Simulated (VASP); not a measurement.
# Li2NbO3 (R-3m) in VASP: relaxation of cell and atoms with PBE

Aim: the relaxation of cell and atoms of Li2NbO3 with PBE.

Program: VASP 6.6.1. These are calculated values, not measurements. Logs are shortened: lines on timing, memory, paths and dates and some standing lists are left out, and cuts for length are marked.

## Step 1: The cell of the first run

The structure is trigonal, space group R-3m (No. 166). The conventional cell has a = 5.439 Å, b = 5.439 Å, c = 7.881 Å, α = 90.00°, β = 90.00°, γ = 120.00°. Within 2.6 Å of Li (site symmetry 3m) lie 3 O at 1.98 Å and 1 Nb at 2.52 Å. Nb (site symmetry -3m) has 6 O at 2.05 Å and 2 Li at 2.52 Å within 2.7 Å. O (site symmetry 2/m) has 2 Li at 1.98 Å and 2 Nb at 2.05 Å within 2.6 Å.

The cell was generated, and may not be a known phase.

## Step 2: Relaxation of cell and atoms, PBE

INCAR reads:

```
  ALGO = Normal
  EDIFF = 1E-6
  EDIFFG = -0.01
  ENCUT = 600
  GGA = PE
  IBRION = 2
  ISIF = 3
  ISMEAR = 0
  LASPH = T
  LCHARG = F
  LREAL = F
  LWAVE = F
  NELM = 100
  NSW = 100
  PREC = Accurate
  SIGMA = 0.1
```

KPOINTS reads:

```
k-points
0
Gamma
  12 12 12
```

POSCAR reads:

```
Li2NbO3
1.0
    2.7194428024      1.5700710340      2.6271213632
   -2.7194428024      1.5700710340      2.6271213632
    0.0000000000     -3.1401420680      2.6271213632
Li Nb O
2 1 3
Direct
    0.1798527492      0.1798527492      0.1798527492
    0.8201472508      0.8201472508      0.8201472508
    0.5000000000      0.5000000000      0.5000000000
    0.5000000000      0.0000000000      0.5000000000
    0.0000000000      0.5000000000      0.5000000000
    0.5000000000      0.5000000000      0.0000000000
```

Potentials or basis: VASP PAW PBE potentials, release 64 (Li_sv, Nb_sv, O).

Started as:

```sh
> cat potpaw_PBE.64/Li_sv/POTCAR potpaw_PBE.64/Nb_sv/POTCAR potpaw_PBE.64/O/POTCAR > POTCAR
> mpirun -np 1 vasp_std > vasp.out
```

OUTCAR:

```text
EDIFF = 1E-6
   EDIFFG = -0.01
   ENCUT = 600
   GGA = PE
   IBRION = 2
   ISIF = 3
   ISMEAR = 0
   LASPH = T
   LREAL = F
   NELM = 100
   NSW = 100
   PREC = Accurate

 ion  position               nearest neighbor table
   1  0.180  0.180  0.180-   6 1.98   5 1.98   4 1.98   3 2.52
   2  0.820  0.820  0.820-   6 1.98   5 1.98   4 1.98   3 2.52
   3  0.500  0.500  0.500-   6 2.05   6 2.05   4 2.05   5 2.05   4 2.05   5 2.05   1 2.52   2 2.52

   4  0.500  0.000  0.500-   1 1.98   2 1.98   3 2.05   3 2.05
   5  0.000  0.500  0.500-   1 1.98   2 1.98   3 2.05   3 2.05
   6  0.500  0.500  0.000-   1 1.98   2 1.98   3 2.05   3 2.05

  LATTYP: Found a trigonal (rhomboedric) cell.
 ALAT       =     4.0941737707
 COS(alpha) =     0.1176166392

  Lattice vectors:

 A1 = (   2.7194428024,   1.5700710340,   2.6271213632)
 A2 = (  -2.7194428024,   1.5700710340,   2.6271213632)
 A3 = (   0.0000000000,  -3.1401420680,   2.6271213632)

Analysis of symmetry for initial positions (statically):
=====================================================================
 Subroutine PRICEL returns:
 Original cell was already a primitive cell.

 Routine SETGRP: Setting up the symmetry group for a
 trigonal (rhombohedral) supercell.

 Subroutine GETGRP returns: Found 12 space group operations
 (whereof 12 operations were pure point group operations)
 out of a pool of 12 trial point group operations.

The static configuration has the point symmetry D_3d.

Analysis of symmetry for dynamics (positions and initial velocities):
=====================================================================
 Subroutine PRICEL returns:
 Original cell was already a primitive cell.

 Routine SETGRP: Setting up the symmetry group for a
 trigonal (rhombohedral) supercell.

 Subroutine GETGRP returns: Found 12 space group operations
 (whereof 12 operations were pure point group operations)
 out of a pool of 12 trial point group operations.

The dynamic configuration has the point symmetry D_3d.

 Subroutine INISYM returns: Found 12 space group operations
 (whereof 12 operations are pure point group operations),
 and found     1 'primitive' translations

----------------------------------------------------------------------------------------

                                     Primitive cell

  volume of cell :      67.3024

  direct lattice vectors                    reciprocal lattice vectors
     2.719442802  1.570071034  2.627121363     0.183861194  0.106152310  0.126881589
    -2.719442802  1.570071034  2.627121363    -0.183861194  0.106152310  0.126881589
     0.000000000 -3.140142068  2.627121363     0.000000000 -0.212304619  0.126881589

  length of vectors
     4.094173771  4.094173771  4.094173771     0.247330122  0.247330122  0.247330122

  position of ions in fractional coordinates (direct lattice)
     0.179852749  0.179852749  0.179852749
     0.820147251  0.820147251  0.820147251
     0.500000000  0.500000000  0.500000000
     0.500000000  1.000000000  0.500000000
     1.000000000  0.500000000  0.500000000
     0.500000000  0.500000000  1.000000000

  ion indices of the primitive-cell ions
   primitive index   ion index
                 1           1
                 2           2
                 3           3
                 4           4
                 5           5
                 6           6

----------------------------------------------------------------------------------------

 KPOINTS: k-points

Automatic generation of k-mesh.
 Grid dimensions read from file:
 generate k-points for:   12   12   12

 Generating k-lattice:

  Cartesian coordinates                     Fractional coordinates (reciprocal lattice)
     0.015321766  0.008846026  0.010573466     0.083333333 -0.000000000 -0.000000000
    -0.015321766  0.008846026  0.010573466    -0.000000000  0.083333333 -0.000000000
     0.000000000 -0.017692052  0.010573466    -0.000000000 -0.000000000  0.083333333

  Length of vectors
     0.020610843  0.020610843  0.020610843

  Shift w.r.t. Gamma in fractional coordinates (k-lattice)
     0.000000000  0.000000000  0.000000000

 Subroutine IBZKPT returns following result:
 ===========================================

 Found    189 irreducible k-points:

 Following reciprocal coordinates:
            Coordinates               Weight
  0.000000  0.000000  0.000000      1.000000
  0.083333 -0.000000  0.000000      6.000000
  0.166667  0.000000 -0.000000      6.000000
  0.250000  0.000000  0.000000      6.000000
  0.333333  0.000000  0.000000      6.000000
  0.416667  0.000000  0.000000      6.000000
[... 16 lines left out ...]
  0.500000  0.166667 -0.000000     12.000000
 -0.416667  0.166667 -0.000000     12.000000
 [... further k-points ...]
   k-points           NKPTS =    189   k-points in BZ     NKDIM =    189   number of bands    NBANDS=     22
   number of dos      NEDOS =    301   number of ions     NIONS =      6
   total plane-waves  NPLWV =  46656
   dimension x,y,z NGX =    36 NGY =   36 NGZ =   36
   dimension x,y,z NGXF=    72 NGYF=   72 NGZF=   72
   ions per type =               2   1   3
   NGX,Y,Z   is equivalent  to a cutoff of  14.62, 14.62, 14.62 a.u.
   NGXF,Y,Z  is equivalent  to a cutoff of  29.24, 29.24, 29.24 a.u.
 SYSTEM =  unknown system
   PREC   = accura    normal or accurate (medium, high low for compatibility)
   ISTART =      0    job   : 0-new  1-cont  2-samecut
   ICHARG =      2    charge: 1-file 2-atom 10-const
   ISPIN  =      1    spin polarized calculation?
   LNONCOLLINEAR =      F non collinear calculations
   LSORBIT =      F    spin-orbit coupling
   LASPH  =      T    aspherical Exc in radial PAW
   ENCUT  =  600.0 eV  44.10 Ry    6.64 a.u.   8.18  8.18  8.18*2*pi/ulx,y,z
   NELM   =    100;   NELMIN=  2; NELMDL= -5     # of ELM steps
   EDIFF  = 0.1E-05   stopping-criterion for ELM
   LREAL  =      F    real-space projection
   EDIFFG = -.1E-01   stopping-criterion for IOM
   NSW    =    100    number of steps for IOM
   IBRION =      2    ionic relax: 0-MD 1-quasi-New 2-CG
   NFREE  =      1    steps in history (QN), initial steepest desc. (CG)
   ISIF   =      3    stress and relaxation
   ISYM   =      2    0-nonsym 1-usesym 2-fastsym
   POTIM  = 0.5000    time-step for ionic-motion
   TEBEG  =    0.0;   TEEND  =   0.0 temperature during run
   PSTRESS=    0.0 pullay stress
   NELECT =      37.0000    total number of electrons
   NUPDOWN=      -1.0000    fix difference up-down
   EMIN   =  10.00;   EMAX   =-10.00  energy-range for DOS
   EFERMI =   0.00;   METHOD = LEGACY
   ISMEAR =     0;   SIGMA  =   0.10  broadening in eV -4-tet -1-fermi 0-gaus
   EFERMI_NEDOS =   21; number of points for ismear=-14 and -15
   IALGO  =     38    algorithm
   IMIX   =      4    mixing-type and parameters
     AMIX     =   0.40;   BMIX     =  1.00
     AMIX_MAG =   1.60;   BMIX_MAG =  1.00
  volume/ion in A,a.u.               =      11.22        75.70
  Fermi-wavevector in a.u.,A,eV,Ry     =   1.341112  2.534335 24.471203  1.798583
  Thomas-Fermi vector in A             =   2.469372
   LORBIT       =      0    0 simple, 1 ext, 2 COOP (PROOUT), +10 PAW based schemes
   GGA     = PE    functional components
   LHFCALC =     F    Hartree Fock is set to
   AEXX    =    0.0000 exact exchange contribution
   IVDW    =     0    specifies the selected vdW correction
   LEPSILON=     F    determine dielectric tensor
   LRPA    =     F    only Hartree local field effects (RPA)
 conjugate gradient relaxation of ions
 non-spin polarized calculation
 Gauss-broadening in eV      SIGMA  =   0.10
  energy-cutoff  :      600.00
  volume of cell :       67.30
 maximum number of plane-waves:      2276
 NGX is ok and might be reduce to    36
   NGX = 17   NGY = 17   NGZ = 17

--------------------------------------- Ionic step        1  -------------------------------------------

 number of electron      36.9999981 magnetization

 Free energy of the ion-electron system (eV)
  ---------------------------------------------------
  ext. energy  EPLUGINS =         0.00000000
  ---------------------------------------------------
  free energy    TOTEN  =       -41.80416446 eV

  energy without entropy =      -41.79910883  energy(sigma->0) =      -41.80163664

------------------------ aborting loop because EDIFF is reached ----------------------------------------

  FORCE on cell =-STRESS in cart. coord.  units (eV):
  Direction    XX          YY          ZZ          XY          YZ          ZX
  --------------------------------------------------------------------------------------
  -------------------------------------------------------------------------------------
  Total       -0.1839890     -0.1839890     -0.1923961     -0.0000000     -0.0000000      0.0000000
  in kB       -4.3799772     -4.3799772     -4.5801140     -0.0000000     -0.0000000      0.0000000
  external PRESSURE =      -4.4466895 kB  Pullay stress =       0.0000000 kB
[... 265 lines left out ...]
  energy  without entropy=      -41.7995176161  energy(sigma->0) =      -41.80202572

--------------------------------------- Ionic step        8  -------------------------------------------

 number of electron      36.9999983 magnetization

 Free energy of the ion-electron system (eV)
  ---------------------------------------------------
  ext. energy  EPLUGINS =         0.00000000
  ---------------------------------------------------
  free energy    TOTEN  =       -41.80456181 eV

  energy without entropy =      -41.79955471  energy(sigma->0) =      -41.80205826

 E-fermi :   6.3708     XC(G=0): -10.0479

 val. band max:        6.3473466346   @ k =  -0.2500   0.1667   0.0833
 cond. band min:       6.3811016357   @ k =  -0.2500   0.1667   0.1667
 fundamental gap:      0.0337550011
 Fermi energy:         6.3707623975

 k-point     1 :       0.0000    0.0000    0.0000
  band No.  band energies     occupation
      1     -50.4105      2.00000
      2     -40.7983      2.00000
      3     -40.7842      2.00000
      4     -26.5676      2.00000
      5     -26.5171      2.00000
      6     -26.5171      2.00000
[... 574 lines left out ...]
      6     -26.5202      2.00000
[... 14 lines left out ...]
     21       7.7028      0.00000
     22       8.9924      0.00000

 [... further k-points ...]

------------------------ aborting loop because EDIFF is reached ----------------------------------------

  FORCE on cell =-STRESS in cart. coord.  units (eV):
  Direction    XX          YY          ZZ          XY          YZ          ZX
  --------------------------------------------------------------------------------------
  -------------------------------------------------------------------------------------
  Total        0.0245432      0.0245432     -0.0444632      0.0000000      0.0000000      0.0000000
  in kB        0.5862860      0.5862860     -1.0621342      0.0000000      0.0000000      0.0000000
  external PRESSURE =       0.0368126 kB  Pullay stress =       0.0000000 kB
[... 21 lines left out ...]
  FREE ENERGIE OF THE ION-ELECTRON SYSTEM (eV)
  ---------------------------------------------------
  free  energy   TOTEN  =       -41.8045618103 eV

  energy  without entropy=      -41.7995547080  energy(sigma->0) =      -41.80205826

 reached required accuracy - stopping structural energy minimisation
```

It took 21 min on 1 thread of Intel Xeon 6975P-C (Granite Rapids), shared host; peak memory 0.46 GiB.

What came out:

```yaml
Free_energy: -41.8046 eV
Relaxed_volume: 11.18 Å³/atom
Relaxed_cell: a = 4.090 Å, b = 4.090 Å, c = 4.090 Å, α = 83.21°, β = 83.21°, γ = 83.21°
Space_group_after_relaxing_to_0.1_Å: R-3m (No. 166)
Energy_gained_by_relaxing: 0.1 meV/atom
Ionic_steps: 8
Pressure_after_relaxing: 0.0 GPa
Largest_force_after_relaxing: 0.006 eV/Å
Band_gap_on_the_k_mesh: zero (an odd number of electrons rules out a gap without spin polarisation)
```

Forces in eV/Å, atoms in the order of the input:
```
Li   0.000  0.000 -0.006
Li   0.000  0.000  0.006
Nb   0.000  0.000  0.000
O    0.000  0.000  0.000
O    0.000  0.000  0.000
O    0.000  0.000  0.000
```

The path:
```tsv
step	energy change (eV)	largest force (eV/Å)	pressure (GPa)	volume (Å³)
1	0.0000	0.0191	-0.44	67.30
2	-0.0002	0.0318	0.24	67.00
3	-0.0003	0.0275	0.07	67.09
4	-0.0003	0.0269	-0.01	67.11
5	-0.0003	0.0275	-0.01	67.10
6	-0.0003	0.0277	0.00	67.10
7	-0.0004	0.0183	0.01	67.09
8	-0.0004	0.0062	0.00	67.07
```

Final structure:
```
Li Nb O
1.0
     2.71562    1.56787    2.62544
    -2.71562    1.56787    2.62544
     0.00000   -3.13573    2.62544
Li Nb O
2 1 3
Direct
  0.17940 0.17940 0.17940
  0.82060 0.82060 0.82060
  0.50000 0.50000 0.50000
  0.50000 0.00000 0.50000
  0.00000 0.50000 0.50000
  0.50000 0.50000 0.00000
```

Levels at points of the mesh, in eV from the Fermi level:
```tsv
k point	band 14	band 15	band 16	band 17	band 18	band 19	band 20	band 21	band 22
(0.00, 0.00, 0.00)	-4.76	-4.07	-3.58	-3.58	-3.45	-1.69	-0.82	-0.82	1.28
(0.50, 0.00, 0.00)	-5.39	-5.13	-4.58	-4.14	-3.52	-0.91	1.21	1.38	2.36
(0.50, 0.50, 0.00)	-5.52	-5.27	-4.83	-4.53	-3.21	1.30	1.44	2.43	2.99
(0.50, 0.50, 0.50)	-7.28	-7.15	-3.36	-3.36	-2.89	1.92	2.44	2.44	2.60
```

Caveat: the cutoff is under 1.25 times the usual one of these potentials, so pressure, stress and relaxed cells hold a basis-set (Pulay) error; an odd number of electrons without spin polarisation forces a metal; a magnetic or distorted state may lie lower.

The gap in the log of VASP goes by the Fermi energy; the results here count the filled bands.